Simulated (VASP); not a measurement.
Wanted: the native input for a VASP 6.6.1 run.

```
Task                   : single point
Functional             : PBEsol
Potentials or basis    : VASP PAW PBE potentials, release 64 (Te)
Cutoff                 : 520 eV
k mesh                 : 5 × 5 × 4
Occupations            : methfessel-paxton, width 0.005 eV
Spin                   : no spin polarisation
Dipole correction      : no
Further INCAR settings : ALGO = Normal; EDIFF = 1e-06; NBANDS = 16
```

The structure of Te lies in POSCAR:

```
Te
1.0
    3.8202894285     -2.1482026000      0.0000000000
    3.8202894285      2.1482026000      0.0000000000
   -0.0942908673      0.0000000000      5.9760906531
Te
3
Direct
   -0.0009010000      0.0019210000      0.0052340000
    0.3110890000      0.3045200000      0.3383540000
    0.6963100000      0.6803800000      0.6625110000
```

These files were run (other wordings do the same):

INCAR

```
  ALGO = Normal
  EDIFF = 1E-6
  ENCUT = 520
  GGA = PS
  ISIF = 2
  ISMEAR = 1
  LASPH = T
  LCHARG = T
  LELF = T
  LREAL = F
  LVHAR = T
  LWAVE = F
  NBANDS = 16
  NELM = 60
  PREC = Accurate
  SIGMA = 0.005
```

KPOINTS

```
k-points
0
Gamma
  5 5 4
```

Potentials or basis: VASP PAW PBE potentials, release 64 (Te).

Command:

```sh
$ cat potpaw_PBE.64/Te/POTCAR > POTCAR
$ mpirun -np 1 vasp_std > vasp.out
```

Results of the run:

```json
{
  "Pressure": "-1.8 GPa",
  "Largest force": "0.083 eV/Å",
  "Band gap on the k mesh": "zero (bands 9 and 10 overlap by 0.21 eV)"
}
```

Caveat: the PAW data sets were made with another functional, which shifts forces and pressure a little; spin-orbit coupling is left out, which moves the levels of the heavy elements.

It took 26 s on 1 thread of Intel(R) Xeon(R) 6975P-C (Granite Rapids) (shared host), peak memory 0.26 GiB.
